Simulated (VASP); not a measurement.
# In2Ge2O3 (I2_13) in VASP: single point with PBE

Aim: the single point of In2Ge2O3 with PBE.

Everything below comes from runs of VASP 6.6.1. Logs are shortened: lines on timing, memory, paths and dates and some standing lists are left out, and cuts for length are marked.

### 1 The cell of the first run

Symmetry: I2_13, No. 199, cubic system. The conventional cell has a = 8.668 Å, b = 8.668 Å, c = 8.668 Å, α = 90.00°, β = 90.00°, γ = 90.00°. In (site symmetry 3) has 3 O at 2.50 Å and 1 Ge at 3.10 Å within 3.3 Å. Ge (site symmetry 3) has 3 O at 1.94 Å within 2.6 Å. Within 2.6 Å of O (site symmetry 2) lie 2 Ge at 1.94 Å and 2 In at 2.50 Å.

### 2 Single point, PBE

INCAR reads:

```
SYSTEM = In2Ge2O3
ALGO = Normal
EDIFF = 1E-6
ENCUT = 520
GGA = PE
ISIF = 2
ISMEAR = 0
LASPH = .TRUE.
LCHARG = .FALSE.
LREAL = .FALSE.
LWAVE = .FALSE.
NBANDS = 85
NELM = 100
PREC = Accurate
SIGMA = 0.01
```

KPOINTS reads:

```
k-points
0
G
  6 6 6
  0 0 0
```

POSCAR reads:

```
In2Ge2O3
1.0
   -4.3339448417      4.3339448417      4.3339448417
    4.3339448417     -4.3339448417      4.3339448417
    4.3339448417      4.3339448417     -4.3339448417
In Ge O
4 4 6
Direct
    0.0000000000      0.5386316952      0.5000000000
    0.5000000000      0.0000000000      0.5386316952
    0.9613683048      0.9613683048      0.9613683048
    0.5386316952      0.5000000000      0.0000000000
    0.3737465292      0.3737465292      0.3737465292
    0.1262534708      0.5000000000      0.0000000000
    0.0000000000      0.1262534708      0.5000000000
    0.5000000000      0.0000000000      0.1262534708
    0.0815557439      0.2500000000      0.3315557439
    0.2500000000      0.3315557439      0.0815557439
    0.3315557439      0.0815557439      0.2500000000
    0.1684442561      0.4184442561      0.7500000000
    0.4184442561      0.7500000000      0.1684442561
    0.7500000000      0.1684442561      0.4184442561
```

Potentials or basis: VASP PAW PBE potentials, release 64 (In_d, Ge_d, O).

Started as:

```sh
> cat potpaw_PBE.64/In_d/POTCAR potpaw_PBE.64/Ge_d/POTCAR potpaw_PBE.64/O/POTCAR > POTCAR
> mpirun -np 1 vasp_std > vasp.out
```

OUTCAR:

```text
SYSTEM = In2Ge2O3
   EDIFF = 1E-6
   ENCUT = 520
   GGA = PE
   ISIF = 2
   ISMEAR = 0
   LASPH = .TRUE.
   LREAL = .FALSE.
   NELM = 100
   PREC = Accurate

 ion  position               nearest neighbor table
   1  0.000  0.539  0.500-   9 2.50  12 2.50  14 2.50   7 3.10   4 4.01   3 4.01   2 4.01
   2  0.500  0.000  0.539-  13 2.50  11 2.50  14 2.50   8 3.10   3 4.01   4 4.01   1 4.01
   3  0.961  0.961  0.961-   9 2.50  10 2.50  11 2.50   5 3.10   4 4.01   2 4.01   1 4.01
   4  0.539  0.500  0.000-  10 2.50  13 2.50  12 2.50   6 3.10   1 4.01   3 4.01   2 4.01
   5  0.374  0.374  0.374-   9 1.94  10 1.94  11 1.94   3 3.10
   6  0.126  0.500  0.000-  10 1.94  12 1.94  13 1.94   4 3.10
   7  0.000  0.126  0.500-   9 1.94  12 1.94  14 1.94   1 3.10
   8  0.500  0.000  0.126-  14 1.94  13 1.94  11 1.94   2 3.10
   9  0.082  0.250  0.332-   7 1.94   5 1.94   1 2.50   3 2.50
  10  0.250  0.332  0.082-   6 1.94   5 1.94   4 2.50   3 2.50
  11  0.332  0.082  0.250-   5 1.94   8 1.94   2 2.50   3 2.50
  12  0.168  0.418  0.750-   6 1.94   7 1.94   1 2.50   4 2.50
  13  0.418  0.750  0.168-   6 1.94   8 1.94   2 2.50   4 2.50
  14  0.750  0.168  0.418-   7 1.94   8 1.94   1 2.50   2 2.50

  LATTYP: Found a body centered cubic cell.
 ALAT       =     8.6678896834

  Lattice vectors:

 A1 = (  -4.3339448417,   4.3339448417,   4.3339448417)
 A2 = (   4.3339448417,  -4.3339448417,   4.3339448417)
 A3 = (   4.3339448417,   4.3339448417,  -4.3339448417)

Analysis of symmetry for initial positions (statically):
=====================================================================
 Subroutine PRICEL returns:
 Original cell was already a primitive cell.

 Routine SETGRP: Setting up the symmetry group for a
 body centered cubic supercell.

 Subroutine GETGRP returns: Found 12 space group operations
 (whereof  3 operations were pure point group operations)
 out of a pool of 48 trial point group operations.

The static configuration has the point symmetry C_3 .
 The point group associated with its full space group is T   .

Analysis of symmetry for dynamics (positions and initial velocities):
=====================================================================
 Subroutine PRICEL returns:
 Original cell was already a primitive cell.

 Routine SETGRP: Setting up the symmetry group for a
 body centered cubic supercell.

 Subroutine GETGRP returns: Found 12 space group operations
 (whereof  3 operations were pure point group operations)
 out of a pool of 48 trial point group operations.

The dynamic configuration has the point symmetry C_3 .
 The point group associated with its full space group is T   .

 Subroutine INISYM returns: Found 12 space group operations
 (whereof  3 operations are pure point group operations),
 and found     1 'primitive' translations

----------------------------------------------------------------------------------------

                                     Primitive cell

  volume of cell :     325.6193

  direct lattice vectors                    reciprocal lattice vectors
    -4.333944842  4.333944842  4.333944842     0.000000000  0.115368335  0.115368335
     4.333944842 -4.333944842  4.333944842     0.115368335  0.000000000  0.115368335
     4.333944842  4.333944842 -4.333944842     0.115368335  0.115368335  0.000000000

  length of vectors
     7.506612663  7.506612663  7.506612663     0.163155464  0.163155464  0.163155464

  position of ions in fractional coordinates (direct lattice)
     0.000000000  0.538631695  0.500000000
     0.500000000  0.000000000  0.538631695
     0.961368305  0.961368305  0.961368305
     0.538631695  0.500000000  0.000000000
     0.373746529  0.373746529  0.373746529
     0.126253471  0.500000000  0.000000000
     0.000000000  0.126253471  0.500000000
     0.500000000  0.000000000  0.126253471
     0.081555744  0.250000000  0.331555744
     0.250000000  0.331555744  0.081555744
     0.331555744  0.081555744  0.250000000
     0.168444256  0.418444256  0.750000000
     0.418444256  0.750000000  0.168444256
     0.750000000  0.168444256  0.418444256

  ion indices of the primitive-cell ions
   primitive index   ion index
                 1           1
                 2           2
                 3           3
                 4           4
                 5           5
                 6           6
                 7           7
                 8           8
                 9           9
                10          10
                11          11
                12          12
                13          13
                14          14

----------------------------------------------------------------------------------------

 KPOINTS: k-points

Automatic generation of k-mesh.
 Grid dimensions read from file:
 generate k-points for:    6    6    6

 Generating k-lattice:

  Cartesian coordinates                     Fractional coordinates (reciprocal lattice)
     0.000000000  0.019228056  0.019228056     0.166666667  0.000000000  0.000000000
     0.019228056  0.000000000  0.019228056     0.000000000  0.166666667  0.000000000
     0.019228056  0.019228056  0.000000000     0.000000000  0.000000000  0.166666667

  Length of vectors
     0.027192577  0.027192577  0.027192577

  Shift w.r.t. Gamma in fractional coordinates (k-lattice)
     0.000000000  0.000000000  0.000000000

 Subroutine IBZKPT returns following result:
 ===========================================

 Found     18 irreducible k-points:

 Following reciprocal coordinates:
            Coordinates               Weight
  0.000000  0.000000  0.000000      1.000000
  0.166667  0.000000  0.000000     12.000000
  0.333333  0.000000  0.000000     12.000000
  0.500000  0.000000  0.000000      6.000000
  0.166667  0.166667  0.000000     24.000000
  0.333333  0.166667  0.000000     24.000000
[... 10 lines left out ...]
  0.500000  0.500000  0.333333     12.000000
  0.500000  0.500000  0.500000      1.000000
   k-points           NKPTS =     18   k-points in BZ     NKDIM =     18   number of bands    NBANDS=     85
   number of dos      NEDOS =    301   number of ions     NIONS =     14
   total plane-waves  NPLWV = 175616
   dimension x,y,z NGX =    56 NGY =   56 NGZ =   56
   dimension x,y,z NGXF=   112 NGYF=  112 NGZF=  112
   ions per type =               4   4   6
   NGX,Y,Z   is equivalent  to a cutoff of  12.40, 12.40, 12.40 a.u.
   NGXF,Y,Z  is equivalent  to a cutoff of  24.80, 24.80, 24.80 a.u.
 SYSTEM =  In2Ge2O3
   PREC   = accura    normal or accurate (medium, high low for compatibility)
   ISTART =      0    job   : 0-new  1-cont  2-samecut
   ICHARG =      2    charge: 1-file 2-atom 10-const
   ISPIN  =      1    spin polarized calculation?
   LNONCOLLINEAR =      F non collinear calculations
   LSORBIT =      F    spin-orbit coupling
   LASPH  =      T    aspherical Exc in radial PAW
   ENCUT  =  520.0 eV  38.22 Ry    6.18 a.u.  13.96 13.96 13.96*2*pi/ulx,y,z
   NELM   =    100;   NELMIN=  2; NELMDL= -5     # of ELM steps
   EDIFF  = 0.1E-05   stopping-criterion for ELM
   LREAL  =      F    real-space projection
   EDIFFG = 0.1E-04   stopping-criterion for IOM
   NSW    =      0    number of steps for IOM
   IBRION =     -1    ionic relax: 0-MD 1-quasi-New 2-CG
   NFREE  =      0    steps in history (QN), initial steepest desc. (CG)
   ISIF   =      2    stress and relaxation
   ISYM   =      2    0-nonsym 1-usesym 2-fastsym
   POTIM  = 0.5000    time-step for ionic-motion
   TEBEG  =    0.0;   TEEND  =   0.0 temperature during run
   PSTRESS=    0.0 pullay stress
   NELECT =     144.0000    total number of electrons
   NUPDOWN=      -1.0000    fix difference up-down
   EMIN   =  10.00;   EMAX   =-10.00  energy-range for DOS
   EFERMI =   0.00;   METHOD = LEGACY
   ISMEAR =     0;   SIGMA  =   0.01  broadening in eV -4-tet -1-fermi 0-gaus
   EFERMI_NEDOS =   21; number of points for ismear=-14 and -15
   IALGO  =     38    algorithm
   IMIX   =      4    mixing-type and parameters
     AMIX     =   0.40;   BMIX     =  1.00
     AMIX_MAG =   1.60;   BMIX_MAG =  1.00
  volume/ion in A,a.u.               =      23.26       156.96
  Fermi-wavevector in a.u.,A,eV,Ry     =   1.247266  2.356990 21.166196  1.555672
  Thomas-Fermi vector in A             =   2.381406
   LORBIT       =      0    0 simple, 1 ext, 2 COOP (PROOUT), +10 PAW based schemes
   GGA     = PE    functional components
   LHFCALC =     F    Hartree Fock is set to
   AEXX    =    0.0000 exact exchange contribution
   IVDW    =     0    specifies the selected vdW correction
   LEPSILON=     F    determine dielectric tensor
   LRPA    =     F    only Hartree local field effects (RPA)
 non-spin polarized calculation
 Gauss-broadening in eV      SIGMA  =   0.01
  energy-cutoff  :      520.00
  volume of cell :      325.62
 maximum number of plane-waves:      8799
   NGX = 27   NGY = 27   NGZ = 27

 number of electron     144.0000068 magnetization

 Free energy of the ion-electron system (eV)
  ---------------------------------------------------
  ext. energy  EPLUGINS =         0.00000000
  ---------------------------------------------------
  free energy    TOTEN  =       -71.62085058 eV

  energy without entropy =      -71.62085058  energy(sigma->0) =      -71.62085058

 E-fermi :   3.1871     XC(G=0):  -8.6052

 val. band max:        3.0422727887   @ k =   0.5000   0.5000   0.5000
 cond. band min:       4.0638725598   @ k =   0.0000   0.0000   0.0000
 fundamental gap:      1.0215997711
 Fermi energy:         3.1871404862

 k-point     1 :       0.0000    0.0000    0.0000
  band No.  band energies     occupation
      1     -21.4249      2.00000
      2     -21.4249      2.00000
      3     -21.3892      2.00000
      4     -21.3892      2.00000
      5     -21.3892      2.00000
      6     -21.3230      2.00000
[... 1555 lines left out ...]
     83       6.8735      0.00000
     84       6.8735      0.00000
 [bands above 84 left out]

------------------------ aborting loop because EDIFF is reached ----------------------------------------

  FORCE on cell =-STRESS in cart. coord.  units (eV):
  Direction    XX          YY          ZZ          XY          YZ          ZX
  --------------------------------------------------------------------------------------
  -------------------------------------------------------------------------------------
  Total        0.1277975      0.1277975      0.1277975      0.0000000      0.0000000      0.0000000
  in kB        0.6288150      0.6288150      0.6288150      0.0000000      0.0000000      0.0000000
  external PRESSURE =       0.6288150 kB  Pullay stress =       0.0000000 kB

 VOLUME and BASIS-vectors are now :
 -----------------------------------------------------------------------------
  energy-cutoff  :      520.00
  volume of cell :      325.62
      direct lattice vectors                 reciprocal lattice vectors
    -4.333944842  4.333944842  4.333944842     0.000000000  0.115368335  0.115368335
     4.333944842 -4.333944842  4.333944842     0.115368335  0.000000000  0.115368335
     4.333944842  4.333944842 -4.333944842     0.115368335  0.115368335  0.000000000

 POSITION                                       TOTAL-FORCE (eV/Angst)
 -----------------------------------------------------------------------------------
      4.50137     -0.16743      0.16743         0.017418     -0.017418      0.017418
      0.16743      4.50137     -0.16743         0.017418      0.017418     -0.017418
      4.16652      4.16652      4.16652        -0.017418     -0.017418     -0.017418
     -0.16743      0.16743      4.50137        -0.017418      0.017418      0.017418
      1.61980      1.61980      1.61980         0.038615      0.038615      0.038615
      1.61980     -1.61980      2.71415         0.038615     -0.038615     -0.038615
      2.71415      1.61980     -1.61980        -0.038615      0.038615     -0.038615
     -1.61980      2.71415      1.61980        -0.038615     -0.038615      0.038615
      2.16697      0.70692      0.00000        -0.000000     -0.017892     -0.000000
      0.70692     -0.00000      2.16697        -0.017892     -0.000000      0.000000
     -0.00000      2.16697      0.70692        -0.000000     -0.000000     -0.017892
      4.33394      2.16697     -0.70692        -0.000000     -0.000000      0.017892
      2.16697     -0.70692      4.33394        -0.000000      0.017892      0.000000
     -0.70692      4.33394      2.16697         0.017892     -0.000000     -0.000000
 -----------------------------------------------------------------------------------
    total drift:                                0.000006      0.000006      0.000001

  FREE ENERGIE OF THE ION-ELECTRON SYSTEM (eV)
  ---------------------------------------------------
  free  energy   TOTEN  =       -71.6208505789 eV

  energy  without entropy=      -71.6208505789  energy(sigma->0) =      -71.62085058
```

Run time: 22 min. Hardware: 1 thread of Intel Xeon (Emerald Rapids), shared host; peak memory 0.68 GiB.

What came out:

* Free energy: -71.6209 eV
* Pressure: 0.1 GPa
* Largest force: 0.067 eV/Å
* Band gap on the k mesh: 1.02 eV (least direct gap 1.78 eV)

Forces on the atoms (eV/Å):
```
In   0.017 -0.017  0.017
In   0.017  0.017 -0.017
In  -0.017 -0.017 -0.017
In  -0.017  0.017  0.017
Ge   0.039  0.039  0.039
Ge   0.039 -0.039 -0.039
Ge  -0.039  0.039 -0.039
Ge  -0.039 -0.039  0.039
O    0.000 -0.018  0.000
O   -0.018  0.000  0.000
O    0.000  0.000 -0.018
O    0.000  0.000  0.018
O    0.000  0.018  0.000
O    0.018  0.000  0.000
```

Caveat: spin-orbit coupling is left out, which moves the levels of the heavy elements. A k mesh can miss the band edges.
